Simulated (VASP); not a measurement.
# Be16H (a cell with a defect) in VASP: single point with PBE

Aim: the single point of Be16H (a cell with a defect) with PBE.

Program: VASP 6.6.1. These are calculated values, not measurements. Logs are shortened: lines on timing, memory, paths and dates and some standing lists are left out, and cuts for length are marked.

## 1. The cell of the first run

The cell holds a defect, 17 atoms: a = 4.580 Å, b = 3.966 Å, c = 7.177 Å, α = 90.00°, β = 90.00°, γ = 90.00°.

## 2. Single point, PBE

Input file INCAR:

```
  PREC = Accurate
  ENCUT = 520
  EDIFF = 1E-6
  ISMEAR = 0
  SIGMA = 0.05
  LREAL = Auto
  LASPH = T
  NELM = 80
  ALGO = Normal
  ISIF = 2
  LWAVE = F
  LCHARG = F
  GGA = PE
  NBANDS = 30
```

Input file KPOINTS:

```
regular mesh
0
Gamma
  5 6 4
```

Input file POSCAR:

```
Be16H
1.0
   -2.2900000000     -3.9663960000      0.0000000000
    3.4350000000     -1.9831980000      0.0000000000
    0.0000000000      0.0000000000      7.1768600000
Be H
16 1
Direct
    0.7494710168      0.5068586983     -0.0054302299
    0.4839783762      0.3382481751      0.2497111550
    0.7494707343      0.5068547253      0.5048469665
    0.4985601029      0.3338240570      0.7497101797
    0.4958143162     -0.0041336873     -0.0047132033
    0.2513367806      0.8324251027      0.2497189579
    0.4958171603     -0.0041338291      0.5041433162
    0.2495567022      0.8278529398      0.7497209086
    0.2498946395      0.4973411134     -0.0015729720
    0.0178651113      0.3447799432      0.2497118517
    0.2498941407      0.4973300094      0.5010011342
    0.0008796656      0.3341940129      0.7497094830
    0.0030313417     -0.0037124389     -0.0045620229
    0.7480076168      0.8156510750      0.2497090650
    0.0030313067     -0.0037174113      0.5039965946
    0.7497477793      0.8380612561      0.7497140811
    0.7544340549      0.1723170264      0.2497207693
```

Potentials or basis: VASP PAW PBE potentials, release 64 (Be, H).

Started as:

```
$ cat potpaw_PBE.64/Be/POTCAR potpaw_PBE.64/H/POTCAR > POTCAR
$ mpirun -np 1 vasp_std > vasp.out
```

OUTCAR:

```text
PREC = Accurate
   ENCUT = 520
   EDIFF = 1E-6
   ISMEAR = 0
   LREAL = Auto
   LASPH = T
   NELM = 80
   ISIF = 2
   GGA = PE

 ion  position               nearest neighbor table
   1  0.749  0.507  0.995-  16 2.19  14 2.20   4 2.21  12 2.21   5 2.26  13 2.26   9 2.29   9 2.29
                            10 2.30   2 2.30  13 2.33   5 2.34
   2  0.484  0.338  0.250-  17 1.40  10 2.13   9 2.19  11 2.19   6 2.23  14 2.25   6 2.27   5 2.28
                             7 2.28   3 2.30   1 2.30
   3  0.749  0.507  0.505-  16 2.19  14 2.20   4 2.21  12 2.21   7 2.26  15 2.26  11 2.29  11 2.29
                            10 2.30   2 2.30  15 2.33   7 2.34
   4  0.499  0.334  0.750-   1 2.21   3 2.21   7 2.21   5 2.21  11 2.21   9 2.21   8 2.27  16 2.28
                            12 2.28  12 2.30  16 2.31   8 2.31
   5  0.496  0.996  0.995-   8 2.20  16 2.20   4 2.21   6 2.24  13 2.26   1 2.26   9 2.28  14 2.28
                             2 2.28   9 2.29  13 2.32   1 2.34
   6  0.251  0.832  0.250-  10 2.21   2 2.23   7 2.24   5 2.24  11 2.24   9 2.24  15 2.25  13 2.25
                             2 2.27  14 2.28  10 2.30  14 2.31
   7  0.496  0.996  0.504-   8 2.20  16 2.20   4 2.21   6 2.24  15 2.26   3 2.26  11 2.28  14 2.28
                             2 2.28  11 2.29  15 2.32   3 2.34
   8  0.250  0.828  0.750-   5 2.20   7 2.20  13 2.20  15 2.20   9 2.21  11 2.21  12 2.27   4 2.27
                            16 2.29  16 2.29   4 2.31  12 2.31
   9  0.250  0.497  0.998-  10 2.18   2 2.19   4 2.21   8 2.21  12 2.21   6 2.24   5 2.28  13 2.28
                             5 2.29  13 2.29   1 2.29   1 2.29
  10  0.018  0.345  0.250-  17 1.39   2 2.13   9 2.18  11 2.18   6 2.21  14 2.24  13 2.29  15 2.29
                             6 2.30   3 2.30   1 2.30
  11  0.250  0.497  0.501-  10 2.18   2 2.19   4 2.21   8 2.21  12 2.21   6 2.24   7 2.28  15 2.28
                             7 2.29  15 2.29   3 2.29   3 2.29
  12  0.001  0.334  0.750-   1 2.21   3 2.21  11 2.21   9 2.21  15 2.21  13 2.22   8 2.27  16 2.28
                             4 2.28   4 2.30  16 2.31   8 2.31
  13  0.003  0.996  0.995-   8 2.20  16 2.20  12 2.22   6 2.25   5 2.26   1 2.26   9 2.28  14 2.28
                             9 2.29  10 2.29   5 2.32   1 2.33
  14  0.748  0.816  0.250-  17 1.41   1 2.20   3 2.20  10 2.24   2 2.25   6 2.28   5 2.28   7 2.28
                            13 2.28  15 2.28   6 2.31
  15  0.003  0.996  0.504-   8 2.20  16 2.20  12 2.21   6 2.25   7 2.26   3 2.26  11 2.28  14 2.28
                            11 2.29  10 2.29   7 2.32   3 2.33
  16  0.750  0.838  0.750-   1 2.19   3 2.19  15 2.20  13 2.20   7 2.20   5 2.20   4 2.28  12 2.28
                             8 2.29   8 2.29  12 2.31   4 2.31
  17  0.754  0.172  0.250-  10 1.39   2 1.40  14 1.41

  LATTYP: Found a simple orthorhombic cell.
 ALAT       =     3.9663962620
 B/A-ratio  =     1.1547004875
 C/A-ratio  =     1.8094157835

  Lattice vectors:

 A1 = (  -3.4350000000,   1.9831980000,   0.0000000000)
 A2 = (  -2.2900000000,  -3.9663960000,   0.0000000000)
 A3 = (   0.0000000000,   0.0000000000,   7.1768600000)
[... 173 lines left out ...]
   EFERMI_NEDOS =   21; number of points for ismear=-14 and -15
   IALGO  =     38    algorithm
   IMIX   =      4    mixing-type and parameters
     AMIX     =   0.40;   BMIX     =  1.00
     AMIX_MAG =   1.60;   BMIX_MAG =  1.00
  volume/ion in A,a.u.               =       7.67        51.75
  Fermi-wavevector in a.u.,A,eV,Ry     =   1.035573  1.956950 14.591049  1.072412
  Thomas-Fermi vector in A             =   2.169923
   LORBIT       =      0    0 simple, 1 ext, 2 COOP (PROOUT), +10 PAW based schemes
   GGA     = PE    functional components
   LHFCALC =     F    Hartree Fock is set to
   AEXX    =    0.0000 exact exchange contribution
   IVDW    =     0    specifies the selected vdW correction
   LEPSILON=     F    determine dielectric tensor
   LRPA    =     F    only Hartree local field effects (RPA)
 non-spin polarized calculation
 Gauss-broadening in eV      SIGMA  =   0.05
  energy-cutoff  :      520.00
  volume of cell :      130.38
 maximum number of plane-waves:      3532
 NGX is ok and might be reduce to    36

 number of electron      33.0000000 magnetization

 Free energy of the ion-electron system (eV)
  ---------------------------------------------------
  ext. energy  EPLUGINS =         0.00000000
  ---------------------------------------------------
  free energy    TOTEN  =       -61.30370060 eV

  energy without entropy =      -61.30059902  energy(sigma->0) =      -61.30214981

 E-fermi :   7.1742     XC(G=0): -10.5801

 val. band max:        7.1617679794   @ k =   0.4000   0.3333   0.0000
 cond. band min:       7.1825091323   @ k =   0.2000  -0.1667  -0.2500
 fundamental gap:      0.0207411529
 Fermi energy:         7.1742122794

 k-point     1 :       0.0000    0.0000    0.0000
  band No.  band energies     occupation
      1      -4.9974      2.00000
      2      -2.9088      2.00000
      3      -2.1911      2.00000
      4      -0.3089      2.00000
      5       0.9653      2.00000
      6       1.5095      2.00000
[... 733 lines left out ...]
     27      11.9205      0.00000
     28      12.2066      0.00000

 [... further k-points ...]

 [bands above 28 left out]

------------------------ aborting loop because EDIFF is reached ----------------------------------------

  FORCE on cell =-STRESS in cart. coord.  units (eV):
  Direction    XX          YY          ZZ          XY          YZ          ZX
  --------------------------------------------------------------------------------------
  -------------------------------------------------------------------------------------
  Total        0.6967510      1.6468598      1.4109031      0.6562788     -0.0000474     -0.0000230
  in kB        8.5623337     20.2381674     17.3385085      8.0649727     -0.0005829     -0.0002825
  external PRESSURE =      15.3796699 kB  Pullay stress =       0.0000000 kB

 VOLUME and BASIS-vectors are now :
 -----------------------------------------------------------------------------
  energy-cutoff  :      520.00
  volume of cell :      130.38
      direct lattice vectors                 reciprocal lattice vectors
    -2.290000000 -3.966396000  0.000000000    -0.109170306 -0.189088533  0.000000000
     3.435000000 -1.983198000  0.000000000     0.218340611 -0.126059022  0.000000000
     0.000000000  0.000000000  7.176860000     0.000000000  0.000000000  0.139336702

 POSITION                                       TOTAL-FORCE (eV/Angst)
 -----------------------------------------------------------------------------------
      0.02477     -3.97790      7.13789        -0.000332     -0.005250     -0.000421
      0.05357     -2.59046      1.79214         0.024172      0.009882     -0.000053
      0.02476     -3.97789      3.62322        -0.000164     -0.005417      0.000460
      0.00498     -2.63953      5.38057         0.001604     -0.000938      0.000169
      2.28539     -3.94160      7.14303        -0.000481     -0.002004     -0.002691
      2.28382     -2.64777      1.79220         0.002289      0.006200     -0.000149
[... 9 lines left out ...]
      1.16182     -4.63584      5.38059         0.006566     -0.002601     -0.000097
     -1.13575     -3.33412      1.79221         0.014207      0.017538      0.000147
 -----------------------------------------------------------------------------------
    total drift:                                0.001206     -0.000846     -0.000213

  FREE ENERGIE OF THE ION-ELECTRON SYSTEM (eV)
  ---------------------------------------------------
  free  energy   TOTEN  =       -61.3037006027 eV

  energy  without entropy=      -61.3005990208  energy(sigma->0) =      -61.30214981
```

It took 9.9 min on 1 thread of Oxide Virtual Turin-like, shared host; peak memory 0.28 GiB.

What came out:

| Quantity | Value |
| --- | --- |
| Free energy | -61.3037 eV |
| Pressure | 1.5 GPa |
| Largest force | 0.026 eV/Å |
| Band gap on the k mesh | zero (an odd number of electrons rules out a gap without spin polarisation) |

Forces in eV/Å, atoms in the order of the input:
```
Be   0.000 -0.005  0.000
Be   0.024  0.010  0.000
Be   0.000 -0.005  0.000
Be   0.002 -0.001  0.000
Be   0.000 -0.002 -0.003
Be   0.002  0.006  0.000
Be  -0.001 -0.002  0.003
Be  -0.001  0.000  0.000
Be  -0.006  0.002  0.004
Be  -0.010 -0.011  0.000
Be  -0.005  0.001 -0.004
Be  -0.001 -0.002  0.000
Be  -0.002 -0.004 -0.001
Be  -0.020  0.002  0.000
Be  -0.003 -0.004  0.001
Be   0.007 -0.003  0.000
H    0.014  0.018  0.000
```

Stress tensor (GPa, compression positive):
```
0.86 0.81 0.00
0.81 2.02 0.00
0.00 0.00 1.73
```

Levels at points of the mesh, in eV from the Fermi level:
| k point | band 13 | band 14 | band 15 | band 16 | band 17 | band 18 | band 19 | band 20 |
| --- | --- | --- | --- | --- | --- | --- | --- | --- |
| (0.00, 0.00, 0.00) | -3.84 | -3.47 | -0.67 | 0.28 | 0.57 | 0.94 | 1.11 | 1.23 |
| (0.00, 0.50, 0.00) | -3.52 | -3.46 | -2.44 | -2.32 | -0.35 | 0.90 | 0.95 | 1.08 |
| (0.00, 0.00, 0.50) | -2.45 | -1.82 | -1.80 | -1.76 | 0.29 | 1.62 | 1.81 | 1.92 |
| (0.00, 0.50, 0.50) | -3.71 | -3.53 | -3.42 | -3.37 | 0.77 | 1.87 | 1.96 | 2.09 |

The gap in the log of VASP goes by the Fermi energy; the results here count the filled bands.